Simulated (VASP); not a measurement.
A run of VASP 6.6.1 is set up as follows.

POSCAR

```
SnSe2
1.0
    3.8351924916      0.0000000000      0.0000000000
   -1.9175962458      3.3213741261      0.0000000000
    0.0000000000      0.0000000000     30.0650267632
Sn Se
1 2
Direct
    0.0000000000      0.0000000000      0.2993511388
    0.3333333333      0.6666666667      0.3516920296
    0.6666666667      0.3333333333      0.2470102480
```

File INCAR.step1:

```
SYSTEM = SnSe2
PREC     = Accurate       ! precision mode
ENCUT    = 520            ! plane-wave cutoff, eV
ISMEAR   = 0              ! smearing method
SIGMA    = 0.01           ! smearing width, eV
LREAL    = .FALSE.        ! projectors in reciprocal space
LASPH    = .TRUE.         ! aspherical terms in the spheres
NELM     = 80             ! most SCF steps
LDIPOL   = .TRUE.       
IDIPOL   = 3            
DIPOL    = 0.5 0.5 0.299
NBANDS   = 20             ! bands
GGA      = PE             ! functional
ALGO     = Normal         ! electronic algorithm
EDIFF    = 1E-4           ! SCF threshold, eV
LWAVE    = .TRUE.         ! write WAVECAR
LCHARG   = .FALSE.        ! write CHGCAR
```

INCAR.step2

```
SYSTEM = SnSe2
PREC     = Accurate       ! precision mode
ENCUT    = 520            ! plane-wave cutoff, eV
EDIFF    = 1E-7           ! SCF threshold, eV
ISMEAR   = 0              ! smearing method
SIGMA    = 0.01           ! smearing width, eV
LREAL    = .FALSE.        ! projectors in reciprocal space
LASPH    = .TRUE.         ! aspherical terms in the spheres
NELM     = 80             ! most SCF steps
ALGO     = Normal         ! electronic algorithm
ISIF     = 2              ! what is computed and relaxed
LWAVE    = .FALSE.        ! write WAVECAR
LCHARG   = .FALSE.        ! write CHGCAR
LDIPOL   = .TRUE.       
IDIPOL   = 3            
DIPOL    = 0.5 0.5 0.299
METAGGA  = R2SCAN         ! meta-GGA
LMIXTAU  = .TRUE.       
NBANDS   = 20             ! bands
ISTART   = 1
```

KPOINTS

```
regular mesh
0
G
  6 6 1
  0 0 0
```

Potentials or basis: VASP PAW PBE potentials, release 64 (Sn_d, Se).

Launch:

```console
$ cat potpaw_PBE.64/Sn_d/POTCAR potpaw_PBE.64/Se/POTCAR > POTCAR
$ cp INCAR.step1 INCAR
$ mpirun -np 1 vasp_std > vasp.out
$ cp INCAR.step2 INCAR
$ mpirun -np 1 vasp_std > vasp.out
```

**Question.** Predict the largest force.

**Answer.** 0.006 eV/Å.

**Question.** What does it give for the band gap on the k mesh?

**Answer.** 1.14 eV (least direct gap 1.46 eV).

Forces on the atoms (eV/Å):
```
Sn   0.000  0.000  0.000
Se   0.000  0.000  0.006
Se   0.000  0.000 -0.006
```

Caveat: the PAW data sets were made with another functional, which shifts forces and pressure a little; spin-orbit coupling is left out, which moves the levels of the heavy elements.

Time and hardware: the r2SCAN single point behind this (3 atoms in its input) took 4.3 min of wall time on one MPI rank of Intel Xeon 6975P-C (Granite Rapids). The host was shared with other jobs.
